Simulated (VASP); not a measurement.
Write the native input for VASP 6.6.1 that does the following.

- Task: single point
- Functional: PBE
- Potentials or basis: VASP PAW PBE potentials, release 64 (Mg, Zn, Te)
- Cutoff: 600 eV
- k mesh: 4 × 4 × 4
- Occupations: gaussian, width 0.2 eV
- Spin: no spin polarisation
- Dipole correction: no
- Further INCAR settings: ALGO = Normal; EDIFF = 1e-06; NBANDS = 21

The structure of MgZnTe2 lies in POSCAR:

```
MgZnTe2
1.0
    2.2188780576      1.2810698439      7.3048485520
   -2.2188780576      1.2810698439      7.3048485520
    0.0000000000     -2.5621396877      7.3048485520
Mg Zn Te
1 1 2
Direct
    0.9995231910     -0.0004768090     -0.0004768090
    0.4999328939      0.4999328939      0.4999328939
    0.3789576326      0.3789576326      0.3789576326
    0.8715862825      0.8715862825      0.8715862825
```

One way to write it, as run:

INCAR

```
ALGO = Normal ; EDIFF = 1E-6
ENCUT = 600 ; GGA = PE
GGA_COMPAT = False ; ISIF = 2
ISMEAR = 0 ; LASPH = True
LCHARG = True ; LELF = True
LREAL = False ; LVHAR = True
LWAVE = False ; NBANDS = 21
NELM = 120 ; PREC = Accurate
SIGMA = 0.2
```

KPOINTS

```
k-points
0
Gamma
  4 4 4
```

Potentials or basis: VASP PAW PBE potentials, release 64 (Mg, Zn, Te).

The run is started by

```console
$ cat potpaw_PBE.64/Mg/POTCAR potpaw_PBE.64/Zn/POTCAR potpaw_PBE.64/Te/POTCAR > POTCAR
$ mpirun -np 1 vasp_std > vasp.out
```

It gave:

```yaml
Pressure: 1.2 GPa
Largest_force: 0.058 eV/Å
Band_gap_on_the_k_mesh: 1.34 eV
```

Caveat: spin-orbit coupling is left out, which moves the levels of the heavy elements.

It took 4.1 min on 1 thread of Intel Xeon 8259CL, with other jobs on the host, peak memory 0.56 GiB.
